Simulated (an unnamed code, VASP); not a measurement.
## One calculation of Au, two programs

INCAR

```
SYSTEM = Au
PREC = Accurate
ENCUT = 400
EDIFF = 1E-6
ISMEAR = 0
SIGMA = 0.1
LREAL = .False.
LASPH = .True.
NELM = 120
ALGO = Normal
ISIF = 2
LWAVE = .False.
LCHARG = .False.
GGA = PE
NBANDS = 30
GGA_COMPAT = .False.
```

The input KPOINTS:

```
Automatic mesh
0
Gamma
  10 10 8
  0 0 0
```

POSCAR

```
Au
1.0
    1.9447861300     -6.3829457800      0.0000000000
    1.9447861300      6.3829457800      0.0000000000
    0.0000000000      0.0000000000      4.2041131500
Au
4
Direct
    0.2530338000      0.7469662000      0.2500000000
    0.9257011000      0.0742989000      0.2500000000
    0.7469662000      0.2530338000      0.7500000000
    0.0742989000      0.9257011000      0.7500000000
```

Input for the unnamed code:

```yaml
crystal:
  lattice:
    - [1.94478613, -6.38294578, 0.0]
    - [1.94478613, 6.38294578, 0.0]
    - [0.0, 0.0, 4.20411315]
  atoms:
    - { symbol: Au, position: [0.2530338, 0.7469662, 0.25] }
    - { symbol: Au, position: [0.9257011, 0.0742989, 0.25] }
    - { symbol: Au, position: [0.7469662, 0.2530338, 0.75] }
    - { symbol: Au, position: [0.0742989, 0.9257011, 0.75] }
basis:
  ecutwfc: 420
  fft_grid_basis: typed
kpoints:
  mp_grid: { grid: [10, 10, 8] }
hamiltonian:
  xc: pbe
scf:
  occupations: { method: gaussian, width: 0.1 }
output:
  forces: true
  stress: true
  eigenvalues: true
  bader: true
  write_density: true
  volumetric_format: npy
```

Alike in both runs: task single point; functional PBE; k mesh 10 × 10 × 8; occupations gaussian, width 0.1 eV; no spin polarisation.

```csv
,VASP,unnamed code
version,VASP 6.6.1,unnamed code
potentials or method,"VASP PAW PBE potentials, release 64 (Au)","scalar-relativistic, plane waves, PAW"
plane-wave cutoff (eV),400,420
valence electrons in the cell,44,76
```

```tsv
	VASP	unnamed code	unnamed code less VASP
gap on the k mesh at the Fermi level (eV)	none	none	-
rms of the force components (eV/Å)	0.125	0.125	-0.0005
```

Atom by atom the forces differ by 0.001 eV/Å (rms over components). A gap of «none» marks a metal or a gap that the smearing closes. VASP's potentials hold 44 valence electrons a cell and the unnamed code's 76, so a difference there can come from the potentials and not from the codes.

Neither program's run includes spin-orbit coupling.

Run times:

|  | unnamed code | VASP |
| --- | --- | --- |
| wall time | 34 s | not given |
| run on | 2 threads | 1 core |
| processor | Intel Xeon Platinum 8259CL (Skylake/Cascade Lake) | Intel Xeon 8259CL |
| launch command | `dft run input.yaml --threads 2 --pin off --max-ram 5120MiB --backend cpu --events-out ev --progress --plain --runs-dir out` | `mpirun -np 1 vasp_std > vasp.out` |

Each time is that of a single run on a host shared with other jobs, which can slow it. A run may also have computed things that aren't shown. The unnamed code was a development build.
